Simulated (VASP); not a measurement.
Runs of VASP 6.6.1 on SnTe. The structure is that of space group F-43m (No. 216), or close to it. The cells are those of the table. 

```tsv
task	cell	gap on the mesh (eV)	pressure (GPa)
relaxation of cell and atoms	relaxed to 8 GPa from a = 5.107 Å, angles 60.0°, 2 atoms	none	8.0
relaxation of cell and atoms	relaxed to 4 GPa from a = 5.107 Å, angles 60.0°, 2 atoms	none	4.0
single point	a = 4.741 Å, angles 60.0°, 2 atoms	none	6.0
single point	a = 4.898 Å, angles 60.0°, 2 atoms	none	2.0
relaxation of cell and atoms	relaxed from a = 5.107 Å, angles 60.0°, 2 atoms	(a)	0.0
relaxation of cell and atoms	relaxed to 2 GPa from a = 5.107 Å, angles 60.0°, 2 atoms	none	2.0
```

Alike in all rows: level PBEsol; potentials or basis VASP PAW PBE potentials, release 64 (Sn_d, Te); no spin polarisation; k mesh 6 × 6 × 6; cutoff (eV) 500; smearing fermi-dirac 0.05 eV.

Estimate the missing entries.

(a) 0.08.

Caveats: semilocal functionals underestimate gaps, and a narrow one can read as zero; the PAW data sets were made with another functional, which shifts forces and pressure a little; spin-orbit coupling is left out, which moves the levels of the heavy elements; the cell is relaxed towards a set pressure, so the run minimises the enthalpy, not the energy (at least some runs); the cell stands under pressure (at least some runs); the smearing spreads over this small gap (at least some runs).

A k mesh can miss the band edges, and the runs leave out spin-orbit coupling on Sn, Te.

A gap of «none» marks levels without a gap at the run's occupations.

Wall-clock times with 2 atoms in the input: PBEsol single point (2 runs), 10 to 14 s each; PBEsol cell relaxation (4 runs), 70 s to 1.8 min each. They ran on one MPI rank of Intel Xeon (Emerald Rapids) or Intel Xeon 8481C. Launch command: `mpirun -np 1 vasp_std > vasp.out`. This isn't a like-for-like benchmark. The hosts were shared, so the times are rough.
